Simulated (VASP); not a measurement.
# W (Im-3m) in VASP: relaxation of volume and atoms at fixed shape with LDA

Aim: the relaxation of volume and atoms at fixed shape of W with LDA.

All numbers are computed with VASP 6.6.1; they aren't measurements. Logs are shortened: lines on timing, memory, paths and dates and some standing lists are left out, and cuts for length are marked.

### Step 1. The cell of the first run

Symmetry: Im-3m, No. 229, cubic system. Conventional cell: a = 3.165 Å, b = 3.165 Å, c = 3.165 Å, α = 90.00°, β = 90.00°, γ = 90.00°. Within 3.6 Å of W (site symmetry m-3m) lie 14 W at 2.74 to 3.16 Å.

### Step 2. Relaxation of volume and atoms at fixed shape, LDA

INCAR

```
PREC     = Accurate       # precision mode
ENCUT    = 500            # plane-wave cutoff, eV
EDIFF    = 1E-7           # SCF threshold, eV
ISMEAR   = -1             # smearing method
SIGMA    = 0.05           # smearing width, eV
LREAL    = F              # projectors in reciprocal space
LASPH    = T              # aspherical terms in the spheres
NELM     = 120            # most SCF steps
ALGO     = Normal         # electronic algorithm
ISIF     = 8              # what is computed and relaxed
LWAVE    = F              # write WAVECAR
LCHARG   = F              # write CHGCAR
IBRION   = 2              # ionic algorithm
NSW      = 80             # ionic steps
EDIFFG   = -0.03          # ionic threshold
GGA_COMPAT= F            
NELMIN   = 4
```

KPOINTS

```
regular mesh
0
Gamma
  19 19 19
```

POSCAR

```
W
1.0
   -1.5823450000      1.5823450000      1.5823450000
    1.5823450000     -1.5823450000      1.5823450000
    1.5823450000      1.5823450000     -1.5823450000
W
1
Direct
    0.0000000000      0.0000000000      0.0000000000
```

Potentials or basis: VASP PAW LDA potentials, release 64 (W_sv).

On the command line:

```
$ cat potpaw_LDA.64/W_sv/POTCAR > POTCAR
$ mpirun -np 1 vasp_std > vasp.out
```

OUTCAR:

```text
PREC = Accurate
   ENCUT = 500
   EDIFF = 1E-7
   ISMEAR = -1
   LREAL = F
   LASPH = T
   NELM = 120
   ISIF = 8
   IBRION = 2
   NSW = 80
   EDIFFG = -0.03
   NELMIN = 4

 ion  position               nearest neighbor table
   1  0.000  0.000  0.000-

  LATTYP: Found a body centered cubic cell.
 ALAT       =     3.1646900000

  Lattice vectors:

 A1 = (  -1.5823450000,   1.5823450000,   1.5823450000)
 A2 = (   1.5823450000,  -1.5823450000,   1.5823450000)
 A3 = (   1.5823450000,   1.5823450000,  -1.5823450000)

Analysis of symmetry for initial positions (statically):
=====================================================================
 Subroutine PRICEL returns:
 Original cell was already a primitive cell.

 Routine SETGRP: Setting up the symmetry group for a
 body centered cubic supercell.

 Subroutine GETGRP returns: Found 48 space group operations
 (whereof 48 operations were pure point group operations)
 out of a pool of 48 trial point group operations.

The static configuration has the point symmetry O_h .

Analysis of symmetry for dynamics (positions and initial velocities):
=====================================================================
 Subroutine PRICEL returns:
 Original cell was already a primitive cell.

 Routine SETGRP: Setting up the symmetry group for a
 body centered cubic supercell.

 Subroutine GETGRP returns: Found 48 space group operations
 (whereof 48 operations were pure point group operations)
 out of a pool of 48 trial point group operations.

The dynamic configuration has the point symmetry O_h .

 Subroutine INISYM returns: Found 48 space group operations
 (whereof 48 operations are pure point group operations),
 and found     1 'primitive' translations

----------------------------------------------------------------------------------------

                                     Primitive cell

  volume of cell :      15.8476

  direct lattice vectors                    reciprocal lattice vectors
    -1.582345000  1.582345000  1.582345000     0.000000000  0.315986716  0.315986716
     1.582345000 -1.582345000  1.582345000     0.315986716  0.000000000  0.315986716
     1.582345000  1.582345000 -1.582345000     0.315986716  0.315986716  0.000000000

  length of vectors
     2.740701935  2.740701935  2.740701935     0.446872699  0.446872699  0.446872699

  position of ions in fractional coordinates (direct lattice)
     0.000000000  0.000000000  0.000000000

  ion indices of the primitive-cell ions
   primitive index   ion index
                 1           1

----------------------------------------------------------------------------------------

 KPOINTS: regular mesh

Automatic generation of k-mesh.
 Grid dimensions read from file:
 generate k-points for:   19   19   19

 Generating k-lattice:

  Cartesian coordinates                     Fractional coordinates (reciprocal lattice)
     0.000000000  0.016630880  0.016630880     0.052631579  0.000000000  0.000000000
     0.016630880  0.000000000  0.016630880     0.000000000  0.052631579  0.000000000
     0.016630880  0.016630880  0.000000000     0.000000000  0.000000000  0.052631579

  Length of vectors
     0.023519616  0.023519616  0.023519616

  Shift w.r.t. Gamma in fractional coordinates (k-lattice)
     0.000000000  0.000000000  0.000000000

 Subroutine IBZKPT returns following result:
 ===========================================

 Found    220 irreducible k-points:

 Following reciprocal coordinates:
            Coordinates               Weight
  0.000000  0.000000  0.000000      1.000000
  0.052632  0.000000  0.000000     12.000000
  0.105263  0.000000  0.000000     12.000000
  0.157895  0.000000  0.000000     12.000000
  0.210526  0.000000  0.000000     12.000000
  0.263158  0.000000  0.000000     12.000000
[... 16 lines left out ...]
  0.263158  0.105263  0.000000     48.000000
  0.315789  0.105263  0.000000     48.000000
 [... further k-points ...]
   k-points           NKPTS =    220   k-points in BZ     NKDIM =    220   number of bands    NBANDS=     11
   number of dos      NEDOS =    301   number of ions     NIONS =      1
   total plane-waves  NPLWV =   8000
   dimension x,y,z NGX =    20 NGY =   20 NGZ =   20
   dimension x,y,z NGXF=    40 NGYF=   40 NGZF=   40
   ions per type =               1
   NGX,Y,Z   is equivalent  to a cutoff of  12.13, 12.13, 12.13 a.u.
   NGXF,Y,Z  is equivalent  to a cutoff of  24.26, 24.26, 24.26 a.u.
 SYSTEM =  unknown system
   PREC   = accura    normal or accurate (medium, high low for compatibility)
   ISTART =      0    job   : 0-new  1-cont  2-samecut
   ICHARG =      2    charge: 1-file 2-atom 10-const
   ISPIN  =      1    spin polarized calculation?
   LNONCOLLINEAR =      F non collinear calculations
   LSORBIT =      F    spin-orbit coupling
   LASPH  =      T    aspherical Exc in radial PAW
   ENCUT  =  500.0 eV  36.75 Ry    6.06 a.u.   5.00  5.00  5.00*2*pi/ulx,y,z
   NELM   =    120;   NELMIN=  4; NELMDL= -5     # of ELM steps
   EDIFF  = 0.1E-06   stopping-criterion for ELM
   LREAL  =      F    real-space projection
   EDIFFG = -.3E-01   stopping-criterion for IOM
   NSW    =     80    number of steps for IOM
   IBRION =      2    ionic relax: 0-MD 1-quasi-New 2-CG
   NFREE  =      1    steps in history (QN), initial steepest desc. (CG)
   ISIF   =      8    stress and relaxation
   ISYM   =      2    0-nonsym 1-usesym 2-fastsym
   POTIM  = 0.5000    time-step for ionic-motion
   TEBEG  =    0.0;   TEEND  =   0.0 temperature during run
   PSTRESS=    0.0 pullay stress
   NELECT =      14.0000    total number of electrons
   NUPDOWN=      -1.0000    fix difference up-down
   EMIN   =  10.00;   EMAX   =-10.00  energy-range for DOS
   EFERMI =   0.00;   METHOD = LEGACY
   ISMEAR =    -1;   SIGMA  =   0.05  broadening in eV -4-tet -1-fermi 0-gaus
   EFERMI_NEDOS =   21; number of points for ismear=-14 and -15
   IALGO  =     38    algorithm
   IMIX   =      4    mixing-type and parameters
     AMIX     =   0.40;   BMIX     =  1.00
     AMIX_MAG =   1.60;   BMIX_MAG =  1.00
  volume/ion in A,a.u.               =      15.85       106.94
  Fermi-wavevector in a.u.,A,eV,Ry     =   1.570832  2.968442 33.572544  2.467512
  Thomas-Fermi vector in A             =   2.672506
   LORBIT       =      0    0 simple, 1 ext, 2 COOP (PROOUT), +10 PAW based schemes
   GGA     = CA    functional components
   LHFCALC =     F    Hartree Fock is set to
   AEXX    =    0.0000 exact exchange contribution
   IVDW    =     0    specifies the selected vdW correction
   LEPSILON=     F    determine dielectric tensor
   LRPA    =     F    only Hartree local field effects (RPA)
 conjugate gradient relaxation of ions
 non-spin polarized calculation
  energy-cutoff  :      500.00
  volume of cell :       15.85
 maximum number of plane-waves:       420
   NGX =  9   NGY =  9   NGZ =  9

--------------------------------------- Ionic step        1  -------------------------------------------

 number of electron      14.0000003 magnetization

 Free energy of the ion-electron system (eV)
  ---------------------------------------------------
  ext. energy  EPLUGINS =         0.00000000
  ---------------------------------------------------
  free energy    TOTEN  =       -14.10133868 eV

  energy without entropy =      -14.09845565  energy(sigma->0) =      -14.09989717

------------------------ aborting loop because EDIFF is reached ----------------------------------------

  FORCE on cell =-STRESS in cart. coord.  units (eV):
  Direction    XX          YY          ZZ          XY          YZ          ZX
  --------------------------------------------------------------------------------------
  -------------------------------------------------------------------------------------
  Total       -0.7231409     -0.7231409     -0.7231409      0.0000000     -0.0000000      0.0000000
  in kB      -73.1088590    -73.1088590    -73.1088590      0.0000000     -0.0000000      0.0000000
  external PRESSURE =     -73.1088590 kB  Pullay stress =       0.0000000 kB
[... 55 lines left out ...]
  energy  without entropy=      -13.9860399660  energy(sigma->0) =      -13.98720583

--------------------------------------- Ionic step        3  -------------------------------------------

 number of electron      14.0000005 magnetization

 Free energy of the ion-electron system (eV)
  ---------------------------------------------------
  ext. energy  EPLUGINS =         0.00000000
  ---------------------------------------------------
  free energy    TOTEN  =       -14.10961232 eV

  energy without entropy =      -14.10679988  energy(sigma->0) =      -14.10820610

 E-fermi :  11.6184     XC(G=0): -13.9540

 val. band max:       11.6065391158   @ k =  -0.3158   0.3158   0.2105
 cond. band min:      11.6531951590   @ k =  -0.2105   0.3158   0.1053
 fundamental gap:      0.0466560432
 Fermi energy:        11.6183980471

 k-point     1 :       0.0000    0.0000    0.0000
  band No.  band energies     occupation
      1     -62.0730      2.00000
      2     -25.8460      2.00000
      3     -25.8460      2.00000
      4     -25.8460      2.00000
      5       1.9787      2.00000
      6      10.3476      2.00000
      7      10.3476      2.00000
      8      10.3476      2.00000
      9      13.8851      0.00000
     10      13.8851      0.00000
     11      26.2687      0.00000
[... 309 lines left out ...]
 k-point    24 :       0.3158    0.1053    0.0000
  band No.  band energies     occupation
      1     -61.9398      2.00000
      2     -27.0244      2.00000
      3     -26.2653      2.00000
      4     -25.9096      2.00000
      5       5.6759      2.00000
      6       8.3336      2.00000
      7      10.1648      2.00000
      8      13.5220      0.00000
      9      14.7210      0.00000
     10      16.6458      0.00000
     11      24.4185      0.00000

 [... further k-points ...]
[... 5 lines left out ...]
  --------------------------------------------------------------------------------------
  -------------------------------------------------------------------------------------
  Total       -0.0268862     -0.0268862     -0.0268862      0.0000000     -0.0000000      0.0000000
  in kB       -2.7784070     -2.7784070     -2.7784070      0.0000000     -0.0000000      0.0000000
  external PRESSURE =      -2.7784070 kB  Pullay stress =       0.0000000 kB
[... 16 lines left out ...]
  FREE ENERGIE OF THE ION-ELECTRON SYSTEM (eV)
  ---------------------------------------------------
  free  energy   TOTEN  =       -14.1096123236 eV

  energy  without entropy=      -14.1067998774  energy(sigma->0) =      -14.10820610

 reached required accuracy - stopping structural energy minimisation
```

Run time: 64 s. Hardware: 1 thread of Intel Xeon (Emerald Rapids), shared host; peak memory 0.15 GiB.

Results:

| Item | Value |
| --- | --- |
| Free energy | -14.1096 eV |
| Relaxed volume | 15.50 Å³/atom |
| Relaxed cell | a = 2.721 Å, b = 2.721 Å, c = 2.721 Å, α = 109.47°, β = 109.47°, γ = 109.47° |
| Space group after relaxing (to 0.1 Å) | Im-3m (No. 229) |
| Energy gained by relaxing | 8.3 meV/atom |
| Ionic steps | 3 |
| Pressure after relaxing | -0.3 GPa |
| Band gap on the k mesh | zero (bands 7 and 8 overlap by 6.26 eV) |

The path:
```
step  energy change (eV)  largest force (eV/Å)  pressure (GPa)  volume (Å³)
   1              0.0000                0.0000           -7.31        15.85
   2              0.1130                0.0000           33.55        14.25
   3             -0.0083                0.0000           -0.28        15.50
```

Final structure:
```
W
1.0
    -1.57083    1.57083    1.57083
     1.57083   -1.57083    1.57083
     1.57083    1.57083   -1.57083
W
1
Direct
  0.00000 0.00000 0.00000
```

Caveat: spin-orbit coupling is left out, which moves the levels of the heavy elements. LDA usually gives volumes a few per cent too small.

The gap in the log of VASP goes by the Fermi energy; the results here count the filled bands.